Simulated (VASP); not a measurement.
# NiO (Fm-3m) in VASP: single point with r2SCAN+U

Aim: the single point of NiO with r2SCAN+U.

Everything below comes from runs of VASP 6.6.1. Logs are shortened: lines on timing, memory, paths and dates and some standing lists are left out, and cuts for length are marked.

### 1 The cell of the first run

It takes space group Fm-3m (No. 225, cubic). Conventional cell: a = 4.101 Å, b = 4.101 Å, c = 4.101 Å, α = 90.00°, β = 90.00°, γ = 90.00°. Ni (site symmetry m-3m) has 6 O at 2.05 Å within 2.7 Å. Within 2.7 Å of O (site symmetry m-3m) lie 6 Ni at 2.05 Å.

### 2 Single point, r2SCAN+U

Input file POSCAR:

```
NiO
1.0
    0.0000000000      2.0504084900      2.0504084900
    2.0504084900      0.0000000000      2.0504084900
    2.0504084900      2.0504084900      0.0000000000
Ni O
1 1
Direct
    0.0000000000      0.0000000000      0.0000000000
    0.5000000000      0.5000000000      0.5000000000
```

Input file INCAR.step1:

```
SYSTEM = NiO
PREC     = Accurate       ! precision mode
ENCUT    = 660            ! plane-wave cutoff, eV
ISMEAR   = -1             ! smearing method
SIGMA    = 0.1            ! smearing width, eV
LREAL    = .False.        ! projectors in reciprocal space
LASPH    = .True.         ! aspherical terms in the spheres
NELM     = 200            ! most SCF steps
LMAXMIX  = 4              ! l up to which the mixer works
LDAU     = .True.         ! DFT+U
LDAUTYPE = 2            
LDAUL    = 2 -1           ! shell
LDAUU    = 2.8 0          ! U, eV
LDAUJ    = 0 0          
NBANDS   = 15             ! bands
GGA      = PE             ! functional
ALGO     = Normal         ! electronic algorithm
EDIFF    = 1E-5           ! SCF threshold, eV
LWAVE    = .True.         ! write WAVECAR
LCHARG   = .False.        ! write CHGCAR
GGA_COMPAT= .False.
```

Input file INCAR.step2:

```
SYSTEM = NiO
PREC     = Accurate       ! precision mode
ENCUT    = 660            ! plane-wave cutoff, eV
EDIFF    = 1E-6           ! SCF threshold, eV
ISMEAR   = -1             ! smearing method
SIGMA    = 0.1            ! smearing width, eV
LREAL    = .False.        ! projectors in reciprocal space
LASPH    = .True.         ! aspherical terms in the spheres
NELM     = 200            ! most SCF steps
ALGO     = Normal         ! electronic algorithm
ISIF     = 2              ! what is computed and relaxed
LWAVE    = .False.        ! write WAVECAR
LCHARG   = .False.        ! write CHGCAR
LMAXMIX  = 4              ! l up to which the mixer works
LDAU     = .True.         ! DFT+U
LDAUTYPE = 2            
LDAUL    = 2 -1           ! shell
LDAUU    = 2.8 0          ! U, eV
LDAUJ    = 0 0          
LDAUPRINT= 1            
METAGGA  = R2SCAN         ! meta-GGA
LMIXTAU  = .True.       
NBANDS   = 15             ! bands
ISTART   = 1            
GGA_COMPAT= .False.
```

Input file KPOINTS:

```
regular mesh
0
Gamma
  10 10 10
  0 0 0
```

Potentials or basis: VASP PAW PBE potentials, release 64 (Ni, O).

On the command line:

```
cat potpaw_PBE.64/Ni/POTCAR potpaw_PBE.64/O/POTCAR > POTCAR
cp INCAR.step1 INCAR
mpirun -np 1 vasp_std > vasp.out
cp INCAR.step2 INCAR
mpirun -np 1 vasp_std > vasp.out
```

OUTCAR:

```text
SYSTEM = NiO
   PREC = Accurate
   ENCUT = 660
   EDIFF = 1E-6
   ISMEAR = -1
   LREAL = .False.
   LASPH = .True.
   NELM = 200
   ISIF = 2
   METAGGA = R2SCAN
   ISTART = 1

 ion  position               nearest neighbor table
   1  0.000  0.000  0.000-   2 2.05   2 2.05   2 2.05   2 2.05   2 2.05   2 2.05
   2  0.500  0.500  0.500-   1 2.05   1 2.05   1 2.05   1 2.05   1 2.05   1 2.05

  LATTYP: Found a face centered cubic cell.
 ALAT       =     4.1008169800

  Lattice vectors:

 A1 = (   0.0000000000,   2.0504084900,   2.0504084900)
 A2 = (   2.0504084900,   0.0000000000,   2.0504084900)
 A3 = (   2.0504084900,   2.0504084900,   0.0000000000)

Analysis of symmetry for initial positions (statically):
=====================================================================
 Subroutine PRICEL returns:
 Original cell was already a primitive cell.

 Routine SETGRP: Setting up the symmetry group for a
 face centered cubic supercell.

 Subroutine GETGRP returns: Found 48 space group operations
 (whereof 48 operations were pure point group operations)
 out of a pool of 48 trial point group operations.

The static configuration has the point symmetry O_h .

Analysis of symmetry for dynamics (positions and initial velocities):
=====================================================================
 Subroutine PRICEL returns:
 Original cell was already a primitive cell.

 Routine SETGRP: Setting up the symmetry group for a
 face centered cubic supercell.

 Subroutine GETGRP returns: Found 48 space group operations
 (whereof 48 operations were pure point group operations)
 out of a pool of 48 trial point group operations.

The dynamic configuration has the point symmetry O_h .

 Subroutine INISYM returns: Found 48 space group operations
 (whereof 48 operations are pure point group operations),
 and found     1 'primitive' translations

----------------------------------------------------------------------------------------

                                     Primitive cell

  volume of cell :      17.2406

  direct lattice vectors                    reciprocal lattice vectors
     0.000000000  2.050408490  2.050408490    -0.243853848  0.243853848  0.243853848
     2.050408490  0.000000000  2.050408490     0.243853848 -0.243853848  0.243853848
     2.050408490  2.050408490  0.000000000     0.243853848  0.243853848 -0.243853848

  length of vectors
     2.899715495  2.899715495  2.899715495     0.422367254  0.422367254  0.422367254

  position of ions in fractional coordinates (direct lattice)
     0.000000000  0.000000000  0.000000000
     0.500000000  0.500000000  0.500000000

  ion indices of the primitive-cell ions
   primitive index   ion index
                 1           1
                 2           2

----------------------------------------------------------------------------------------

 KPOINTS: regular mesh

Automatic generation of k-mesh.
 Grid dimensions read from file:
 generate k-points for:   10   10   10

 Generating k-lattice:

  Cartesian coordinates                     Fractional coordinates (reciprocal lattice)
    -0.024385385  0.024385385  0.024385385     0.100000000  0.000000000  0.000000000
     0.024385385 -0.024385385  0.024385385     0.000000000  0.100000000  0.000000000
     0.024385385  0.024385385 -0.024385385     0.000000000  0.000000000  0.100000000

  Length of vectors
     0.042236725  0.042236725  0.042236725

  Shift w.r.t. Gamma in fractional coordinates (k-lattice)
     0.000000000  0.000000000  0.000000000

 Subroutine IBZKPT returns following result:
 ===========================================

 Found     47 irreducible k-points:

[... 44 lines left out ...]
   NELM   =    200;   NELMIN=  2; NELMDL=  0     # of ELM steps
   EDIFF  = 0.1E-05   stopping-criterion for ELM
   LREAL  =      F    real-space projection
   EDIFFG = 0.1E-04   stopping-criterion for IOM
   NSW    =      0    number of steps for IOM
   IBRION =     -1    ionic relax: 0-MD 1-quasi-New 2-CG
   NFREE  =      0    steps in history (QN), initial steepest desc. (CG)
   ISIF   =      2    stress and relaxation
   ISYM   =      2    0-nonsym 1-usesym 2-fastsym
   POTIM  = 0.5000    time-step for ionic-motion
   TEBEG  =    0.0;   TEEND  =   0.0 temperature during run
   PSTRESS=    0.0 pullay stress
   NELECT =      16.0000    total number of electrons
   NUPDOWN=      -1.0000    fix difference up-down
   EMIN   =  10.00;   EMAX   =-10.00  energy-range for DOS
   EFERMI =   0.00;   METHOD = LEGACY
   ISMEAR =    -1;   SIGMA  =   0.10  broadening in eV -4-tet -1-fermi 0-gaus
   EFERMI_NEDOS =   21; number of points for ismear=-14 and -15
   IALGO  =     38    algorithm
   IMIX   =      4    mixing-type and parameters
     AMIX     =   0.40;   BMIX     =  1.00
     AMIX_MAG =   1.60;   BMIX_MAG =  1.00
  volume/ion in A,a.u.               =       8.62        58.17
  Fermi-wavevector in a.u.,A,eV,Ry     =   1.596851  3.017611 34.693953  2.549934
  Thomas-Fermi vector in A             =   2.694549
   LORBIT       =      0    0 simple, 1 ext, 2 COOP (PROOUT), +10 PAW based schemes
 LDA+U is selected, type is set to LDAUTYPE =  2
   angular momentum for each species LDAUL =     2   -1
   U (eV)           for each species LDAUU =   2.8  0.0
   J (eV)           for each species LDAUJ =   0.0  0.0
   METAGGA = R2SCAN    functional components
   LHFCALC =     F    Hartree Fock is set to
   AEXX    =    0.0000 exact exchange contribution
   IVDW    =     0    specifies the selected vdW correction
   LEPSILON=     F    determine dielectric tensor
   LRPA    =     F    only Hartree local field effects (RPA)
 non-spin polarized calculation
  energy-cutoff  :      660.00
  volume of cell :       17.24
 maximum number of plane-waves:       678
   NGX = 13   NGY = 13   NGZ = 13

atom =   1  type =  1  l = 2

 onsite density matrix

spin component  1

  0.9705  0.0000  0.0000 -0.0000 -0.0000
  0.0000  0.9705 -0.0000  0.0000 -0.0000
  0.0000 -0.0000  0.6648 -0.0000  0.0000
 -0.0000  0.0000 -0.0000  0.9705  0.0000
 -0.0000 -0.0000  0.0000  0.0000  0.6648

spin component  2

  0.9705  0.0000  0.0000 -0.0000 -0.0000
  0.0000  0.9705 -0.0000  0.0000 -0.0000
  0.0000 -0.0000  0.6648 -0.0000  0.0000
 -0.0000  0.0000 -0.0000  0.9705  0.0000
 -0.0000 -0.0000  0.0000  0.0000  0.6648

 occupancies and eigenvectors

  o =  0.6648  v =  0.0000  0.0000 -0.9970 -0.0000  0.0779  0.0000  0.0000  0.0000  0.0000  0.0000      0.0000  0.0000  0.0000  0.0000  0.0000  0.0000  0.0000  0.0000  0.0000  0.0000
  o =  0.6648  v =  0.0000  0.0000  0.0000  0.0000  0.0000  0.0000  0.0000 -0.9970 -0.0000  0.0779      0.0000  0.0000  0.0000  0.0000  0.0000  0.0000  0.0000  0.0000  0.0000  0.0000
  o =  0.6648  v =  0.0000  0.0000  0.0779 -0.0000  0.9970  0.0000  0.0000  0.0000  0.0000  0.0000      0.0000  0.0000  0.0000  0.0000  0.0000  0.0000  0.0000  0.0000  0.0000  0.0000
  o =  0.6648  v =  0.0000  0.0000  0.0000  0.0000  0.0000  0.0000  0.0000  0.0779 -0.0000  0.9970      0.0000  0.0000  0.0000  0.0000  0.0000  0.0000  0.0000  0.0000  0.0000  0.0000
  o =  0.9705  v =  0.0000  0.9981  0.0000 -0.0623 -0.0000  0.0000  0.0000  0.0000  0.0000  0.0000      0.0000  0.0000  0.0000  0.0000  0.0000  0.0000  0.0000  0.0000  0.0000  0.0000
  o =  0.9705  v =  0.0000  0.0000  0.0000  0.0000  0.0000  0.0000  0.9981  0.0000 -0.0623 -0.0000      0.0000  0.0000  0.0000  0.0000  0.0000  0.0000  0.0000  0.0000  0.0000  0.0000
  o =  0.9705  v =  1.0000  0.0000  0.0000  0.0000  0.0000  0.0000  0.0000  0.0000  0.0000  0.0000      0.0000  0.0000  0.0000  0.0000  0.0000  0.0000  0.0000  0.0000  0.0000  0.0000
  o =  0.9705  v =  0.0000  0.0000  0.0000  0.0000  0.0000  1.0000  0.0000  0.0000  0.0000  0.0000      0.0000  0.0000  0.0000  0.0000  0.0000  0.0000  0.0000  0.0000  0.0000  0.0000
  o =  0.9705  v =  0.0000  0.0000  0.0000  0.0000  0.0000  0.0000  0.0623  0.0000  0.9981  0.0000      0.0000  0.0000  0.0000  0.0000  0.0000  0.0000  0.0000  0.0000  0.0000  0.0000
  o =  0.9705  v =  0.0000  0.0623  0.0000  0.9981  0.0000  0.0000  0.0000  0.0000  0.0000  0.0000      0.0000  0.0000  0.0000  0.0000  0.0000  0.0000  0.0000  0.0000  0.0000  0.0000

 number of electron      15.9999990 magnetization

 Free energy of the ion-electron system (eV)
  ---------------------------------------------------
  ext. energy  EPLUGINS =         0.00000000
  ---------------------------------------------------
  free energy    TOTEN  =       -17.77696971 eV

  energy without entropy =      -17.72558542  energy(sigma->0) =      -17.75127756

 E-fermi :   8.4159     XC(G=0): -13.7524

 val. band max:        8.3557862076   @ k =  -0.4000   0.4000   0.1000
 cond. band min:       8.4536447762   @ k =  -0.3000   0.5000   0.2000
 fundamental gap:      0.0978585686
 Fermi energy:         8.4158532953

 k-point     1 :       0.0000    0.0000    0.0000
  band No.  band energies     occupation
      1     -13.6567      2.00000
      2       4.8992      2.00000
      3       4.8992      2.00000
      4       4.8992      2.00000
      5       5.1389      2.00000
      6       5.1389      2.00000
      7       5.1390      2.00000
      8       6.7128      2.00000
      9       6.7129      2.00000
     10      10.9784      0.00000
     11      27.4034      0.00000
     12      27.8716      0.00000
     13      27.8716      0.00000
     14      27.8716      0.00000
[... 401 lines left out ...]
      2       0.7906      2.00000
      3       2.9995      2.00000
      4       3.3375      2.00000
      5       4.7507      2.00000
      6       6.3323      2.00000
      7       6.4093      2.00000
      8       7.4073      1.99992
      9       8.3049      1.50397
     10      16.2812      0.00000
     11      20.5922      0.00000
     12      21.3104      0.00000
     13      26.3646      0.00000
     14      27.0776      0.00000
     15      38.4971      0.00000

 [... further k-points ...]

------------------------ aborting loop because EDIFF is reached ----------------------------------------

  FORCE on cell =-STRESS in cart. coord.  units (eV):
  Direction    XX          YY          ZZ          XY          YZ          ZX
  --------------------------------------------------------------------------------------
  -------------------------------------------------------------------------------------
  Total       -0.3290328     -0.3290328     -0.3290328      0.0000000     -0.0000000      0.0000000
  in kB      -30.5772629    -30.5772629    -30.5772629      0.0000000     -0.0000000      0.0000000
  external PRESSURE =     -30.5772629 kB  Pullay stress =       0.0000000 kB

 VOLUME and BASIS-vectors are now :
 -----------------------------------------------------------------------------
  energy-cutoff  :      660.00
  volume of cell :       17.24
      direct lattice vectors                 reciprocal lattice vectors
     0.000000000  2.050408490  2.050408490    -0.243853848  0.243853848  0.243853848
     2.050408490  0.000000000  2.050408490     0.243853848 -0.243853848  0.243853848
     2.050408490  2.050408490  0.000000000     0.243853848  0.243853848 -0.243853848

 POSITION                                       TOTAL-FORCE (eV/Angst)
 -----------------------------------------------------------------------------------
      0.00000      0.00000      0.00000        -0.000000      0.000000      0.000000
      2.05041      2.05041      2.05041         0.000000      0.000000     -0.000000
 -----------------------------------------------------------------------------------
    total drift:                                0.000000     -0.000000     -0.000000

  FREE ENERGIE OF THE ION-ELECTRON SYSTEM (eV)
  ---------------------------------------------------
  free  energy   TOTEN  =       -17.7769697053 eV

  energy  without entropy=      -17.7255854195  energy(sigma->0) =      -17.75127756
```

It took 38 s on 1 thread of Intel Xeon 8481C, shared host; peak memory 0.15 GiB.

What came out:

```
Free energy            : -17.7770 eV
Pressure               : -3.1 GPa
Band gap on the k mesh : zero (bands 8 and 9 overlap by 3.12 eV)
```

Eigenvalues of the final occupation matrices:
```
    site  spin  trace               eigenvalues
site 1 d     1   4.24  0.66 0.66 0.97 0.97 0.97
site 1 d     2   4.24  0.66 0.66 0.97 0.97 0.97
```

Caveat: the cell stands under tension; the PAW data sets were made with another functional, which shifts forces and pressure a little; the run has no spin polarisation; U without spin polarisation on a metal has little footing. Spin polarisation is off, so any magnetic state and its effect on volume and gap are missing.

The gap in the log of VASP goes by the Fermi energy; the results here count the filled bands.